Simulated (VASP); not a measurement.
# ZrPdSe4 (P-6m2) in VASP: further runs

The runs below take ZrPdSe4 through single point, with PBE.

Program: VASP 6.6.1. These are calculated values, not measurements. Logs are shortened: lines on timing, memory, paths and dates and some standing lists are left out, and cuts for length are marked.

**1. The cell of the first run**

Symmetry: P-6m2, No. 187, hexagonal system. Conventional cell: a = 5.569 Å, b = 5.569 Å, c = 4.915 Å, α = 90.00°, β = 90.00°, γ = 120.00°. Within 3.8 Å of Zr (site symmetry -6m2) lie 9 Se at 2.89 to 3.22 Å and 3 Pd at 3.22 Å. Within 4.2 Å of Pd (site symmetry -6m2) lie 3 Zr at 3.22 Å and 15 Se at 3.22 to 3.72 Å. Se (site symmetry -6m2) has 6 Se at 2.98 Å and 3 Zr at 3.22 Å and 3 Pd at 3.22 Å within 3.9 Å. Within 3.5 Å of Se (site symmetry mm2) lie 6 Se at 2.64 to 2.98 Å and 2 Zr at 2.89 Å.

The cell was generated, and may not be a known phase.

**2. Single point, PBE**

INCAR

```
  ALGO = Normal
  EDIFF = 1E-7
  ENCUT = 520
  GGA = PE
  ISIF = 2
  ISMEAR = 0
  LASPH = True
  LCHARG = False
  LREAL = False
  LWAVE = False
  NBANDS = 32
  NELM = 80
  PREC = Accurate
  SIGMA = 0.1
```

KPOINTS

```
k-points
0
Gamma
  3 3 4
```

POSCAR

```
ZrPdSe4
1.0
    5.5694941444      0.0000000000      0.0000000000
   -2.7847470722      4.8233234153      0.0000000000
    0.0000000000      0.0000000000      4.9154083649
Zr Pd Se
1 1 4
Direct
    0.3333333333      0.6666666667      0.0000000000
    0.0000000000      0.0000000000      0.0000000000
    0.6666666667      0.3333333333      0.0000000000
    0.4913510328     -0.0172979344      0.5000000000
    1.0172979344      0.5086489672      0.5000000000
    0.4913510328      0.5086489672      0.5000000000
```

Potentials or basis: VASP PAW PBE potentials, release 64 (Zr_sv, Pd, Se).

Started as:

```bash
$ cat potpaw_PBE.64/Zr_sv/POTCAR potpaw_PBE.64/Pd/POTCAR potpaw_PBE.64/Se/POTCAR > POTCAR
$ mpirun -np 1 vasp_std > vasp.out
```

OUTCAR:

```text
EDIFF = 1E-7
   ENCUT = 520
   GGA = PE
   ISIF = 2
   ISMEAR = 0
   LASPH = True
   LREAL = False
   NELM = 80
   PREC = Accurate

 ion  position               nearest neighbor table
   1  0.333  0.667  0.000-   5 2.89   5 2.89   4 2.89   4 2.89   6 2.89   6 2.89   2 3.22   3 3.22
                             3 3.22   2 3.22   2 3.22   3 3.22
   2  0.000  0.000  0.000-   1 3.22   1 3.22   1 3.22
   3  0.667  0.333  0.000-   1 3.22   1 3.22   1 3.22
   4  0.491  0.983  0.500-   5 2.64   6 2.64   1 2.89   1 2.89
   5  0.017  0.509  0.500-   6 2.64   4 2.64   1 2.89   1 2.89
   6  0.491  0.509  0.500-   5 2.64   4 2.64   1 2.89   1 2.89

  LATTYP: Found a hexagonal cell.
 ALAT       =     5.5694941444
 C/A-ratio  =     0.8825592123

  Lattice vectors:

 A1 = (   5.5694941444,   0.0000000000,   0.0000000000)
 A2 = (  -2.7847470722,   4.8233234153,   0.0000000000)
 A3 = (   0.0000000000,   0.0000000000,   4.9154083649)

Analysis of symmetry for initial positions (statically):
=====================================================================
 Subroutine PRICEL returns:
 Original cell was already a primitive cell.

 Routine SETGRP: Setting up the symmetry group for a
 hexagonal supercell.

 Subroutine GETGRP returns: Found 12 space group operations
 (whereof 12 operations were pure point group operations)
 out of a pool of 24 trial point group operations.

The static configuration has the point symmetry D_3h.

Analysis of symmetry for dynamics (positions and initial velocities):
=====================================================================
 Subroutine PRICEL returns:
 Original cell was already a primitive cell.

 Routine SETGRP: Setting up the symmetry group for a
 hexagonal supercell.

 Subroutine GETGRP returns: Found 12 space group operations
 (whereof 12 operations were pure point group operations)
 out of a pool of 24 trial point group operations.

The dynamic configuration has the point symmetry D_3h.

 Subroutine INISYM returns: Found 12 space group operations
 (whereof 12 operations are pure point group operations),
 and found     1 'primitive' translations

----------------------------------------------------------------------------------------

                                     Primitive cell

  volume of cell :     132.0449

  direct lattice vectors                    reciprocal lattice vectors
     5.569494144  0.000000000  0.000000000     0.179549520  0.103662964  0.000000000
    -2.784747072  4.823323415  0.000000000     0.000000000  0.207325927  0.000000000
     0.000000000  0.000000000  4.915408365     0.000000000  0.000000000  0.203441897

  length of vectors
     5.569494144  5.569494144  4.915408365     0.207325927  0.207325927  0.203441897

  position of ions in fractional coordinates (direct lattice)
     0.333333333  0.666666667  0.000000000
     0.000000000  0.000000000  0.000000000
     0.666666667  0.333333333  0.000000000
     0.491351033  0.982702066  0.500000000
     0.017297934  0.508648967  0.500000000
     0.491351033  0.508648967  0.500000000

  ion indices of the primitive-cell ions
   primitive index   ion index
                 1           1
                 2           2
                 3           3
                 4           4
                 5           5
                 6           6

----------------------------------------------------------------------------------------

 KPOINTS: k-points

Automatic generation of k-mesh.
 Grid dimensions read from file:
 generate k-points for:    3    3    4

 Generating k-lattice:

  Cartesian coordinates                     Fractional coordinates (reciprocal lattice)
     0.059849840  0.034554321  0.000000000     0.333333333  0.000000000  0.000000000
     0.000000000  0.069108642  0.000000000     0.000000000  0.333333333  0.000000000
     0.000000000  0.000000000  0.050860474     0.000000000  0.000000000  0.250000000

  Length of vectors
     0.069108642  0.069108642  0.050860474

  Shift w.r.t. Gamma in fractional coordinates (k-lattice)
     0.000000000  0.000000000  0.000000000

 Subroutine IBZKPT returns following result:
 ===========================================

 Found      9 irreducible k-points:

 Following reciprocal coordinates:
            Coordinates               Weight
  0.000000  0.000000  0.000000      1.000000
  0.333333 -0.000000  0.000000      6.000000
  0.333333  0.333333  0.000000      2.000000
  0.000000  0.000000  0.250000      2.000000
  0.333333 -0.000000  0.250000     12.000000
  0.333333  0.333333  0.250000      4.000000
  0.000000  0.000000  0.500000      1.000000
  0.333333 -0.000000  0.500000      6.000000
  0.333333  0.333333  0.500000      2.000000
   k-points           NKPTS =      9   k-points in BZ     NKDIM =      9   number of bands    NBANDS=     32
   number of dos      NEDOS =    301   number of ions     NIONS =      6
   total plane-waves  NPLWV =  70560
   dimension x,y,z NGX =    42 NGY =   42 NGZ =   40
   dimension x,y,z NGXF=    84 NGYF=   84 NGZF=   80
   ions per type =               1   1   4
   NGX,Y,Z   is equivalent  to a cutoff of  12.54, 12.54, 13.53 a.u.
   NGXF,Y,Z  is equivalent  to a cutoff of  25.07, 25.07, 27.06 a.u.
 SYSTEM =  unknown system
   PREC   = accura    normal or accurate (medium, high low for compatibility)
   ISTART =      0    job   : 0-new  1-cont  2-samecut
   ICHARG =      2    charge: 1-file 2-atom 10-const
   ISPIN  =      1    spin polarized calculation?
   LNONCOLLINEAR =      F non collinear calculations
   LSORBIT =      F    spin-orbit coupling
   LASPH  =      T    aspherical Exc in radial PAW
   ENCUT  =  520.0 eV  38.22 Ry    6.18 a.u.  10.36 10.36  9.14*2*pi/ulx,y,z
   NELM   =     80;   NELMIN=  2; NELMDL= -5     # of ELM steps
   EDIFF  = 0.1E-06   stopping-criterion for ELM
   LREAL  =      F    real-space projection
   EDIFFG = 0.1E-05   stopping-criterion for IOM
   NSW    =      0    number of steps for IOM
   IBRION =     -1    ionic relax: 0-MD 1-quasi-New 2-CG
   NFREE  =      0    steps in history (QN), initial steepest desc. (CG)
   ISIF   =      2    stress and relaxation
   ISYM   =      2    0-nonsym 1-usesym 2-fastsym
   POTIM  = 0.5000    time-step for ionic-motion
   TEBEG  =    0.0;   TEEND  =   0.0 temperature during run
   PSTRESS=    0.0 pullay stress
   NELECT =      46.0000    total number of electrons
   NUPDOWN=      -1.0000    fix difference up-down
   EMIN   =  10.00;   EMAX   =-10.00  energy-range for DOS
   EFERMI =   0.00;   METHOD = LEGACY
   ISMEAR =     0;   SIGMA  =   0.10  broadening in eV -4-tet -1-fermi 0-gaus
   EFERMI_NEDOS =   21; number of points for ismear=-14 and -15
   IALGO  =     38    algorithm
   IMIX   =      4    mixing-type and parameters
     AMIX     =   0.40;   BMIX     =  1.00
     AMIX_MAG =   1.60;   BMIX_MAG =  1.00
  volume/ion in A,a.u.               =      22.01       148.51
  Fermi-wavevector in a.u.,A,eV,Ry     =   1.151914  2.176803 18.053662  1.326907
  Thomas-Fermi vector in A             =   2.288569
   LORBIT       =      0    0 simple, 1 ext, 2 COOP (PROOUT), +10 PAW based schemes
   GGA     = PE    functional components
   LHFCALC =     F    Hartree Fock is set to
   AEXX    =    0.0000 exact exchange contribution
   IVDW    =     0    specifies the selected vdW correction
   LEPSILON=     F    determine dielectric tensor
   LRPA    =     F    only Hartree local field effects (RPA)
 non-spin polarized calculation
 Gauss-broadening in eV      SIGMA  =   0.10
  energy-cutoff  :      520.00
  volume of cell :      132.04
 maximum number of plane-waves:      3559
 NGX is ok and might be reduce to    42

 number of electron      46.0000002 magnetization

 Free energy of the ion-electron system (eV)
  ---------------------------------------------------
  ext. energy  EPLUGINS =         0.00000000
  ---------------------------------------------------
  free energy    TOTEN  =       -26.76170855 eV

  energy without entropy =      -26.72219399  energy(sigma->0) =      -26.74195127

 E-fermi :   5.7318     XC(G=0): -10.3357

 val. band max:        5.7268985835   @ k =   0.3333   0.3333   0.5000
 cond. band min:       5.8639904032   @ k =   0.3333  -0.0000   0.5000
 fundamental gap:      0.1370918197
 Fermi energy:         5.7318146356

 k-point     1 :       0.0000    0.0000    0.0000
  band No.  band energies     occupation
      1     -43.9620      2.00000
      2     -21.9756      2.00000
      3     -21.9756      2.00000
      4     -21.9293      2.00000
      5     -10.1183      2.00000
      6      -6.9210      2.00000
[... 24 lines left out ...]
     31       9.2870      0.00000
     32      10.3014      0.00000

 k-point     2 :       0.3333   -0.0000    0.0000
  band No.  band energies     occupation
      1     -43.9620      2.00000
      2     -21.9774      2.00000
      3     -21.9758      2.00000
      4     -21.9292      2.00000
      5      -9.6835      2.00000
      6      -8.0227      2.00000
[... 24 lines left out ...]
     31       9.4021      0.00000
     32       9.9961      0.00000

 k-point     3 :       0.3333    0.3333    0.0000
  band No.  band energies     occupation
      1     -43.9620      2.00000
      2     -21.9773      2.00000
      3     -21.9768      2.00000
      4     -21.9291      2.00000
      5      -9.1539      2.00000
      6      -8.7519      2.00000
[... 24 lines left out ...]
     31       9.9222      0.00000
     32       9.9931      0.00000

 k-point     4 :       0.0000    0.0000    0.2500
  band No.  band energies     occupation
      1     -43.9619      2.00000
      2     -21.9746      2.00000
      3     -21.9746      2.00000
      4     -21.9414      2.00000
      5      -9.9045      2.00000
      6      -7.1520      2.00000
[... 129 lines left out ...]
     31       9.2917      0.00000
     32       9.2917      0.00000

 k-point     8 :       0.3333   -0.0000    0.5000
  band No.  band energies     occupation
      1     -43.9617      2.00000
      2     -21.9753      2.00000
      3     -21.9737      2.00000
      4     -21.9532      2.00000
      5      -9.2416      2.00000
      6      -7.3978      2.00000
[... 24 lines left out ...]
     31       9.1597      0.00000
     32      10.1198      0.00000

 k-point     9 :       0.3333    0.3333    0.5000
  band No.  band energies     occupation
      1     -43.9617      2.00000
      2     -21.9752      2.00000
      3     -21.9747      2.00000
      4     -21.9531      2.00000
      5      -8.8611      2.00000
      6      -7.9466      2.00000
[... 24 lines left out ...]
     31      10.1008      0.00000
     32      10.4459      0.00000

------------------------ aborting loop because EDIFF is reached ----------------------------------------

  FORCE on cell =-STRESS in cart. coord.  units (eV):
  Direction    XX          YY          ZZ          XY          YZ          ZX
  --------------------------------------------------------------------------------------
  -------------------------------------------------------------------------------------
  Total       -0.0219718     -0.0219718      0.0431798      0.0000000      0.0000000      0.0000000
  in kB       -0.2665963     -0.2665963      0.5239257      0.0000000      0.0000000      0.0000000
  external PRESSURE =      -0.0030890 kB  Pullay stress =       0.0000000 kB

 VOLUME and BASIS-vectors are now :
 -----------------------------------------------------------------------------
  energy-cutoff  :      520.00
  volume of cell :      132.04
      direct lattice vectors                 reciprocal lattice vectors
     5.569494144  0.000000000  0.000000000     0.179549520  0.103662964  0.000000000
    -2.784747072  4.823323415  0.000000000     0.000000000  0.207325927  0.000000000
     0.000000000  0.000000000  4.915408365     0.000000000  0.000000000  0.203441897

 POSITION                                       TOTAL-FORCE (eV/Angst)
 -----------------------------------------------------------------------------------
     -0.00000      3.21555      0.00000         0.000000     -0.000000      0.000000
      0.00000      0.00000      0.00000         0.000000     -0.000000      0.000000
      2.78475      1.60777      0.00000         0.000000     -0.000000      0.000000
     -0.00000      4.73989      2.45770         0.000000      0.020981      0.000000
     -1.32012      2.45338      2.45770        -0.018170     -0.010491     -0.000000
      1.32012      2.45338      2.45770         0.018170     -0.010491     -0.000000
 -----------------------------------------------------------------------------------
    total drift:                                0.000001     -0.000000     -0.000000

  FREE ENERGIE OF THE ION-ELECTRON SYSTEM (eV)
  ---------------------------------------------------
  free  energy   TOTEN  =       -26.7617085540 eV

  energy  without entropy=      -26.7221939907  energy(sigma->0) =      -26.74195127
```

It took 38 s on 1 thread of Intel Xeon 6975P-C (Granite Rapids), shared host; peak memory 0.26 GiB.

Results:

* Free energy: -26.7617 eV
* Pressure: 0.0 GPa
* Largest force: 0.021 eV/Å
* Band gap on the k mesh: zero (bands 23 and 24 overlap by 0.28 eV)

Forces on the atoms (eV/Å):
```
Zr   0.000  0.000  0.000
Pd   0.000  0.000  0.000
Se   0.000  0.000  0.000
Se   0.000  0.021  0.000
Se  -0.018 -0.010  0.000
Se   0.018 -0.010  0.000
```

Caveat: the k points lie up to 0.43 Å⁻¹ apart.

**3. Single point, PBE**

This run uses another cell than the first one, of 25.18 Å³/atom.

INCAR

```
SYSTEM = ZrPdSe4
PREC = Accurate
ENCUT = 520
EDIFF = 1E-6
ISMEAR = 0
SIGMA = 0.1
LREAL = .False.
LASPH = .True.
NELM = 100
ALGO = Normal
ISIF = 2
LWAVE = .False.
LCHARG = .False.
GGA = PE
NBANDS = 32
```

KPOINTS

```
regular mesh
0
Gamma
  3 3 4
  0 0 0
```

POSCAR

```
ZrPdSe4
1.0
    6.0813303200      0.0000000000      0.0000000000
   -3.0406651600      5.2665865400      0.0000000000
    0.0000000000      0.0000000000      4.7168312200
Zr Pd Se
1 1 4
Direct
    0.3333333300      0.6666666700      0.0000000000
    0.0000000000      0.0000000000      0.0000000000
    0.6666666700      0.3333333300      0.0000000000
    0.5030135000      0.0060270000      0.5000000000
    0.9939730000      0.4969865000      0.5000000000
    0.5030135000      0.4969865000      0.5000000000
```

Potentials or basis: VASP PAW PBE potentials, release 64 (Zr_sv, Pd, Se).

Started as:

```bash
$ cat potpaw_PBE.64/Zr_sv/POTCAR potpaw_PBE.64/Pd/POTCAR potpaw_PBE.64/Se/POTCAR > POTCAR
$ mpirun -np 1 vasp_std > vasp.out
```

Run time: 40 s. Hardware: 1 thread of Intel Xeon 6975P-C (Granite Rapids), shared host; peak memory 0.28 GiB.

The run converged. Its results:

```
Free energy            : -25.7984 eV
Pressure               : -5.9 GPa
Largest force          : 1.706 eV/Å
Band gap on the k mesh : zero (bands 23 and 24 overlap by 0.60 eV)
```

Forces in eV/Å, atoms in the order of the input:
```
Zr   0.000  0.000  0.000
Pd   0.000  0.000  0.000
Se   0.000  0.000  0.000
Se   0.000 -1.706  0.000
Se   1.477  0.853  0.000
Se  -1.477  0.853  0.000
```

Stress tensor (GPa, compression positive):
```
-7.16  0.00  0.00
 0.00 -7.16  0.00
 0.00  0.00 -3.51
```

Levels at points of the mesh, in eV from the Fermi level:
```
           k point  band 21  band 22  band 23  band 24  band 25  band 26
(0.00, 0.00, 0.00)    -0.57    -0.57     0.37     0.85     0.85     1.20
(0.00, 0.00, 0.50)     0.29     0.29     0.45     1.01     1.01     1.28
```

Caveat: the k points lie up to 0.40 Å⁻¹ apart, too coarse for converged energies and pressures of a metal; forces of over 1 eV/Å act on the atoms, so gaps and moduli don't describe the material at rest.

**4. Single point, PBE**

This run uses another cell than the first one, of 21.36 Å³/atom.

INCAR

```
SYSTEM = ZrPdSe4
  PREC = Accurate
  ENCUT = 520
  EDIFF = 1E-6
  ISMEAR = 0
  SIGMA = 0.1
  LREAL = .False.
  LASPH = .True.
  NELM = 80
  ALGO = Normal
  ISIF = 2
  LWAVE = .False.
  LCHARG = .False.
  GGA = PE
  NBANDS = 32
```

KPOINTS

```
Automatic mesh
0
Gamma
  6 6 4
  0 0 0
```

POSCAR

```
ZrPdSe4
1.0
    5.3433556822      0.0000000000      0.0000000000
   -2.6716778411      4.6274817623      0.0000000000
    0.0000000000      0.0000000000      5.1830740339
Zr Pd Se
1 1 4
Direct
    0.3333333333      0.6666666667      0.0000000000
    0.0000000000      0.0000000000      0.0000000000
    0.6666666667      0.3333333333      0.0000000000
    0.4961988721      0.9923977441      0.5000000000
    0.0076022559      0.5038011279      0.5000000000
    0.4961988721      0.5038011279      0.5000000000
```

Started as:

```bash
$ cat potpaw_PBE.64/Zr_sv/POTCAR potpaw_PBE.64/Pd/POTCAR potpaw_PBE.64/Se/POTCAR > POTCAR
$ mpirun -np 1 vasp_std > vasp.out
```

Wall time 63 s (1 thread of Intel Xeon 6975P-C (Granite Rapids), shared host); peak memory 0.28 GiB.

The run converged. Its results:

```yaml
Free_energy: -27.3970 eV
Pressure: 0.1 GPa
Largest_force: 0.023 eV/Å
Band_gap_on_the_k_mesh: zero (bands 23 and 24 overlap by 0.42 eV)
```

Forces on the atoms (eV/Å):
```
Zr   0.000  0.000  0.000
Pd   0.000  0.000  0.000
Se   0.000  0.000  0.000
Se   0.000  0.023  0.000
Se  -0.020 -0.011  0.000
Se   0.020 -0.011  0.000
```

Levels at points of the mesh, in eV from the Fermi level:
```tsv
k point	band 19	band 20	band 21	band 22	band 23	band 24	band 25	band 26	band 27	band 28
(0.00, 0.00, 0.00)	-1.61	-1.35	-1.35	-1.08	-0.53	2.25	2.25	2.27	2.68	2.78
(0.50, 0.00, 0.00)	-1.51	-1.44	-1.24	-1.16	-0.90	-0.08	0.83	1.35	1.99	2.73
(0.00, 0.00, 0.50)	-1.30	-1.30	-0.64	-0.64	-0.27	1.24	1.24	2.31	2.45	2.58
(0.50, 0.00, 0.50)	-1.91	-1.79	-1.02	-1.00	-0.82	0.04	0.31	0.89	1.44	1.99
```

**5. Summary**

```csv
cell,k mesh,gap on the mesh (eV),pressure (GPa),largest force (eV/Å)
"a = 5.569, b = 5.569, c = 4.915 Å, angles 90.0, 90.0, 120.0°, 6 atoms, atomic positions A",3 × 3 × 4,none,0.0,0.02
"a = 6.081, b = 6.081, c = 4.717 Å, angles 90.0, 90.0, 120.0°, 6 atoms, atomic positions B",3 × 3 × 4,none,-5.9,1.71
"a = 5.343, b = 5.343, c = 5.183 Å, angles 90.0, 90.0, 120.0°, 6 atoms, atomic positions C",6 × 6 × 4,none,0.1,0.02
```

Alike in all rows: task single point; level PBE; potentials or basis VASP PAW PBE potentials, release 64 (Zr_sv, Pd, Se); no spin polarisation; cutoff (eV) 520; smearing gaussian 0.1 eV.

Caveats: some runs use coarse meshes; forces of over 1 eV/Å act on the atoms, so gaps and moduli don't describe the material at rest (at least some runs).

Absolute energies hang on the potentials; compare differences alone.

The gap in the log of VASP goes by the Fermi energy; the results here count the filled bands.